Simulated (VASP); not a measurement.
SiO2, 6 atoms in the cell. It takes space group I-42d (No. 122, tetragonal). Conventional cell: a = 4.944 Å, b = 4.944 Å, c = 7.316 Å, α = 90.00°, β = 90.00°, γ = 90.00°. Si (site symmetry -4) has 4 O at 1.61 Å within 2.1 Å. O (site symmetry 2) has 2 Si at 1.61 Å within 2.1 Å. 

| Item | Value |
| --- | --- |
| Program | VASP 6.6.1 |
| Task | single point |
| Functional | HF |
| Potentials or basis | VASP PAW PBE potentials, release 64 (Si, O) |
| Cutoff | 520 eV |
| k mesh | 4 × 4 × 4 |
| Occupations | gaussian, width 0.01 eV |
| Spin | no spin polarisation |
| Dipole correction | no |
| Grid for exact exchange (PRECFOCK) | Fast |
| Further INCAR settings | ALGO = Normal; EDIFF = 1e-06; NBANDS = 25 |
| Share of exact exchange | 1 |

Potentials or basis: VASP PAW PBE potentials, release 64 (Si, O).

Run with:

```bash
$ cat potpaw_PBE.64/Si/POTCAR potpaw_PBE.64/O/POTCAR > POTCAR
$ cp INCAR.step1 INCAR
$ mpirun -np 1 vasp_std > vasp.out
$ cp INCAR.step2 INCAR
$ mpirun -np 1 vasp_std > vasp.out
```

Hardware: 1 thread of Intel(R) Xeon(R) 6975P-C (Granite Rapids) (shared host).

Estimate the wall time of this run.

Wall time 17 min on 1 thread of Intel(R) Xeon(R) 6975P-C (Granite Rapids), with other jobs on the host, peak memory 0.26 GiB. Counts: k points 13.
